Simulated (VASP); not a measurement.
Runs of VASP 6.6.1 on HoMoN2. The structure is that of space group P4/mmm (No. 123), or close to it. The cells are those of the table. 

```csv
cell,gap on the mesh (eV),pressure (GPa)
"a = 4.030, b = 4.030, c = 3.337 Å, 4 atoms",none,-9.1
"a = 3.989, b = 3.989, c = 3.213 Å, 4 atoms",none,0.3
"a = 4.010, b = 4.010, c = 3.275 Å, 4 atoms",none,-4.8
"a = 4.056, b = 4.056, c = 3.420 Å, 4 atoms",none,(a)
```

Alike in all rows: task single point; level PBE; potentials or basis VASP PAW PBE potentials, release 64 (Ho_3, Mo_sv, N), 4f in core; no spin polarisation; k mesh 10 × 10 × 12; cutoff (eV) 600; smearing gaussian 0.1 eV.

Question: Estimate the missing entries.

Answer: (a) -13.8.

Caveats: spin-orbit coupling is left out, which moves the levels of the heavy elements; the 4f electrons are frozen in the core, so they carry no moment and show no levels; the run has no spin polarisation; the cell stands under tension (at least some runs).

A k mesh can miss the band edges, and the runs leave out spin-orbit coupling on Ho, Mo.

A gap of «none» marks levels without a gap at the run's occupations.

Timing: 4 timed runs behind this (PBE single point; inputs of 4 atoms) took 62 to 65 s of wall time each, on one MPI rank of Intel Xeon 6975P-C (Granite Rapids). Launch command: `mpirun -np 1 vasp_std > vasp.out`. The hosts were shared with other jobs.
